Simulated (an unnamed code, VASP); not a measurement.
# Two plane-wave programs on Mg2CdTe3

File POSCAR:

```
Mg2CdTe3
1.0
    4.6332198300      0.0000000000      0.0000000000
   -2.3166099150      4.0124860741      0.0000000000
    0.0000000000      0.0000000000     11.3162888000
Mg Cd Te
2 1 3
Direct
    0.3333333333      0.6666666667      0.9993960000
    0.6666666667      0.3333333333      0.6692520000
    0.0000000000      0.0000000000      0.3320900000
    0.0000000000      0.0000000000      0.0791730000
    0.6666666667      0.3333333333      0.4201980000
    0.3333333333      0.6666666667      0.7498910000
```

Contents of INCAR.step1:

```
SYSTEM = Mg2CdTe3
ALGO     = Normal         ! electronic algorithm
EDIFF    = 1E-5           ! SCF threshold, eV
ENCUT    = 520            ! plane-wave cutoff, eV
GGA      = PE             ! functional
ISIF     = 2              ! what is computed and relaxed
ISMEAR   = 0              ! smearing method
KPAR     = 4            
LASPH    = .True.         ! aspherical terms in the spheres
LCHARG   = .False.        ! write CHGCAR
LREAL    = .False.        ! projectors in reciprocal space
LWAVE    = .True.         ! write WAVECAR
NBANDS   = 26             ! bands
NELM     = 80             ! most SCF steps
PREC     = Accurate       ! precision mode
SIGMA    = 0.02           ! smearing width, eV
```

INCAR.step2

```
SYSTEM = Mg2CdTe3
ALGO     = Normal         ! electronic algorithm
EDIFF    = 1E-6           ! SCF threshold, eV
ENCUT    = 520            ! plane-wave cutoff, eV
GGA      = PE             ! functional
HFSCREEN = 0.2079         ! screening, 1/A
ISIF     = 2              ! what is computed and relaxed
ISMEAR   = 0              ! smearing method
ISTART   = 1            
KPAR     = 4            
LASPH    = .True.         ! aspherical terms in the spheres
LCHARG   = .False.        ! write CHGCAR
LHFCALC  = .True.         ! exact exchange
LREAL    = .False.        ! projectors in reciprocal space
LWAVE    = .False.        ! write WAVECAR
NBANDS   = 26             ! bands
NELM     = 80             ! most SCF steps
PREC     = Accurate       ! precision mode
PRECFOCK = Fast         
SIGMA    = 0.02           ! smearing width, eV
```

The input KPOINTS:

```
k-points
0
Gamma
  6 6 2
  0 0 0
```

Input for the unnamed code:

```yaml
crystal:
  lattice:
    - [4.63321983, 0.0, 0.0]
    - [-2.316609915, 4.0124860741, 0.0]
    - [0.0, 0.0, 11.3162888]
  atoms:
    - { symbol: Mg, position: [0.3333333333, 0.6666666667, 0.999396] }
    - { symbol: Mg, position: [0.6666666667, 0.3333333333, 0.669252] }
    - { symbol: Cd, position: [0.0, 0.0, 0.33209] }
    - { symbol: Te, position: [0.0, 0.0, 0.079173] }
    - { symbol: Te, position: [0.6666666667, 0.3333333333, 0.420198] }
    - { symbol: Te, position: [0.3333333333, 0.6666666667, 0.749891] }
basis:
  ecutwfc: 420
kpoints:
  mp_grid: { grid: [6, 6, 2] }
  band_path:
    path:
      - [[0.0, 0.0, 0.0], [0.5, 0.0, 0.0], [0.33333333, 0.33333333, 0.0], [0.0, 0.0, 0.0], [0.0, 0.0, 0.5], [0.5, 0.0, 0.5], [0.33333333, 0.33333333, 0.5], [0.0, 0.0, 0.5]]
      - [[0.5, 0.0, 0.5], [0.5, 0.0, 0.0]]
      - [[0.33333333, 0.33333333, 0.5], [0.33333333, 0.33333333, 0.0]]
    npoints: 4
hamiltonian:
  xc: hse06
scf:
  occupations: { method: gaussian, width: 0.02 }
output:
  forces: true
  stress: true
  eigenvalues: true
  populations: true
  dos: { projected: true, de: 0.02 }
  bader: false
  write_density: true
  write_potential: true
  elf: true
  volumetric_format: npy
```

Alike in both runs: task single point; functional HSE06; k mesh 6 × 6 × 2; occupations gaussian, width 0.02 eV; no spin polarisation.

|  | VASP | unnamed code |
| --- | --- | --- |
| version | VASP 6.6.1 | unnamed code |
| potentials or method | VASP PAW PBE potentials, release 64 (Mg, Cd, Te) | scalar-relativistic, plane waves, PAW |
| plane-wave cutoff (eV) | 520 | 420 |
| valence electrons in the cell | 34 | 88 |

|  | VASP | unnamed code | unnamed code less VASP |
| --- | --- | --- | --- |
| gap on the k mesh at the Fermi level (eV) | 2.21 | 2.30 | +0.084 |
| least direct gap on the mesh (eV) | 2.21 | 2.30 | +0.084 |
| pressure (GPa) | -0.9 | -0.8 | +0.11 |
| rms of the force components (eV/Å) | 0.005 | 0.009 | +0.0038 |

Atom by atom the forces differ by 0.005 eV/Å (rms over components). VASP's potentials hold 34 valence electrons a cell and the unnamed code's 88, so a difference there can come from the potentials and not from the codes. The unnamed code's warnings: stress exchange threshold loose, stress scf threshold loose.

Neither program's run includes spin-orbit coupling.

Cost of the runs:

- unnamed code: 14 min of wall time on 4 threads of an Arm Neoverse V2, started by `dft run input.yaml --threads 4 --pin off --max-ram 8192MiB --backend cpu --events-out ev --progress --plain --runs-dir out`.

Each time is that of a single run on a shared host, so it is rough. A run may also have computed things that aren't shown. The unnamed code was a development build.
